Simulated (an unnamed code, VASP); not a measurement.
# Ga2P in VASP and in the unnamed code

```
Ga P
1.0
     3.71564    0.00000    0.00000
     0.00000    3.71564    0.00000
     0.00000    0.00000    7.90259
Ga P
4 2
Cartesian
  1.8578 1.8578 0.0000
  0.0000 0.0000 0.0000
  1.8578 0.0000 2.8633
  0.0000 1.8578 5.0392
  1.8578 0.0000 5.3850
  0.0000 1.8578 2.5176
```

Change from the starting cell: species swapped into the Mn2Sb type (P4/nmm, No. 129).

Alike in both runs: task relaxation of cell and atoms; functional PBE; k mesh 10 × 10 × 6; occupations gaussian, width 0.1 eV; no spin polarisation.

|  | VASP | unnamed code |
| --- | --- | --- |
| version | VASP 6.6.1 | unnamed code |
| potentials or method | VASP PAW PBE potentials, release 64 (Ga_d, P) | scalar-relativistic, plane waves, PAW |
| plane-wave cutoff (eV) | 600 | 420 |
| valence electrons in the cell | 62 | 62 |

|  | VASP | unnamed code | unnamed code less VASP |
| --- | --- | --- | --- |
| gap on the k mesh at the Fermi level, each at its own relaxed structure (eV) | none | none | - |
| relaxed volume (Å³/atom) | 18.12 | 18.10 | -0.019 |
| relaxed length of the cell vector where the two differ most in proportion (Å) | 3.718 | 3.715 | -0.0034 |

A gap of «none» marks a metal or a gap that the smearing closes.

Time and hardware:

|  | VASP | unnamed code |
| --- | --- | --- |
| wall time | not given | 114 s |
| run on | 1 core | 1 thread |
| processor | Intel Xeon 6975P-C (Granite Rapids) | Arm Neoverse V2 |
| launch command | `mpirun -np 1 vasp_std > vasp.out` | `dft run input.yaml --threads 1 --pin off --max-ram 2560MiB --backend cpu --events-out ev --progress --plain --runs-dir out` |

Each run was timed once on a shared host, so it is rough. The unnamed code's time covers its whole relaxation, of 5 steps. The unnamed code was a development build.
